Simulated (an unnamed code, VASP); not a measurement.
**Two plane-wave programs on SnO**

Contents of INCAR:

```
SYSTEM = SnO
ALGO = Normal
DIPOL = 0.5 0.5 0.406
EDIFF = 1E-6
ENCUT = 520
GGA = PE
GGA_COMPAT = .False.
IDIPOL = 3
ISIF = 2
ISMEAR = 0
IVDW = 12
LASPH = .True.
LCHARG = .True.
LDIPOL = .True.
LELF = .True.
LREAL = .False.
LVACPOTAV = .True.
LVHAR = .True.
LWAVE = .False.
NBANDS = 50
NELM = 120
NELMDL = -8
PREC = Accurate
SIGMA = 0.05
```

Contents of KPOINTS:

```
k-points
0
Gamma
  7 8 1
  0 0 0
```

The input POSCAR:

```
SnO
1.0
    3.9397224397      0.0000000000      0.0000000000
    0.0000000000      3.3762906050      0.0000000000
    0.0000000000      0.0000000000     22.8268132960
Sn O
4 4
Direct
    0.1289478484      0.2500000000      0.3138154483
    0.6289478484      0.7500000000      0.1971365841
   -0.1210521516      0.1250000000      0.6144884577
    0.3789478484      0.6250000000      0.4978095935
    0.4310521516      0.7500000000      0.2846288212
   -0.0689478484      0.2500000000      0.2263232112
    0.1810521516      0.6250000000      0.5853018306
   -0.3189478484      0.1250000000      0.5269962206
```

Input for the unnamed code:

```yaml
crystal:
  lattice:
    - [3.9397224397, 0.0, 0.0]
    - [0.0, 3.376290605, 0.0]
    - [0.0, 0.0, 22.826813296]
  atoms:
    - { symbol: Sn, position: [0.1289478484, 0.25, 0.3138154483] }
    - { symbol: Sn, position: [0.6289478484, 0.75, 0.1971365841] }
    - { symbol: O, position: [0.4310521516, 0.75, 0.2846288212] }
    - { symbol: O, position: [-0.0689478484, 0.25, 0.2263232112] }
    - { symbol: Sn, position: [-0.1210521516, 0.125, 0.6144884577] }
    - { symbol: Sn, position: [0.3789478484, 0.625, 0.4978095935] }
    - { symbol: O, position: [0.1810521516, 0.625, 0.5853018306] }
    - { symbol: O, position: [-0.3189478484, 0.125, 0.5269962206] }
basis:
  ecutwfc: 420
kpoints:
  mp_grid: { grid: [7, 8, 1] }
hamiltonian:
  xc: pbe
  pseudopotentials: { kind: paw, paw: { folder: soft_1 } }
  dispersion: d3bj
scf:
  occupations: { method: gaussian, width: 0.05 }
output:
  forces: true
  eigenvalues: true
efield:
  axis: 3
  dipole_correction: true
  ramp_width: 0.04
```

Alike in both runs: task single point; functional PBE; dispersion D3(BJ); k mesh 7 × 8 × 1; occupations gaussian, width 0.05 eV; no spin polarisation.

|  | VASP | unnamed code |
| --- | --- | --- |
| version | VASP 6.6.1 | unnamed code |
| potentials or method | VASP PAW PBE potentials, release 64 (Sn_d, O) | scalar-relativistic, plane waves, PAW |
| plane-wave cutoff (eV) | 520 | 420 |
| valence electrons in the cell | 80 | 80 |

VASP gave:

* gap on the k mesh at the Fermi level (eV): 2.33
* least direct gap on the mesh (eV): 2.68
* rms of the force components (eV/Å): 0.053

Estimate the unnamed code's values.

gap on the k mesh at the Fermi level (eV): 2.35; least direct gap on the mesh (eV): 2.69; rms of the force components (eV/Å): 0.024.

Run times:

- unnamed code: 54 s of wall time on 2 threads of an Arm Neoverse N1, started by `dft run input.yaml --threads 2 --pin off --max-ram 6144MiB --backend cpu --events-out ev --progress --plain --runs-dir out`.

Each time is that of a single run on a host shared with other jobs, which can slow it. A run may also have computed things that aren't shown. The unnamed code was a development build.
